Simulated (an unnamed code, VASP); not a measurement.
## NiO: VASP beside the unnamed code

```
Ni O
1.0
     3.59573    0.00000    0.01232
     0.00000    2.64299    0.00000
    -0.03798    0.00000    4.93960
Ni O
2 2
Direct
  0.00000 0.00000 0.00000
  0.00000 0.00000 0.50000
  0.82738 0.50000 0.24949
  0.17262 0.50000 0.75051
```

Change from the starting cell: the structure that the rattled cell fell into.

Alike in both runs: functional PBE; k mesh 6 × 6 × 4; occupations gaussian, width 0.1 eV; no spin polarisation.

The unnamed code relaxed the structure, and its values are those at the end. VASP's run is a single point on that final structure, the one shown.

|  | VASP | unnamed code |
| --- | --- | --- |
| version | VASP 6.6.1 | unnamed code |
| potentials or method | VASP PAW PBE potentials, release 64 (Ni_sv_GW, O) | scalar-relativistic, plane waves, PAW |
| plane-wave cutoff (eV) | 700 | 420 |
| valence electrons in the cell | 48 | 48 |

|  | VASP | unnamed code | unnamed code less VASP |
| --- | --- | --- | --- |
| gap on the k mesh at the Fermi level (eV) | none | none | - |
| pressure (GPa) | -0.3 | 0.1 | +0.43 |
| rms of the force components (eV/Å) | 0.007 | 0.001 | -0.0060 |

A gap of «none» marks a metal or a gap that the smearing closes. With one functional, cell and mesh, what is left measures potentials, basis and numerics.

The k mesh is coarse, so the values compare programs but aren't converged.

Cost of the runs:

- unnamed code: 35 s of wall time on 1 thread of an Intel Xeon at 2.7 GHz, started by `dft run input.yaml --threads 1 --pin off --max-ram 2560MiB --backend cpu --events-out ev --progress --plain --runs-dir out`.

Each time is that of a single run on a host shared with other jobs, which can slow it. The unnamed code's time covers its whole relaxation, of 8 steps. The unnamed code was a development build.
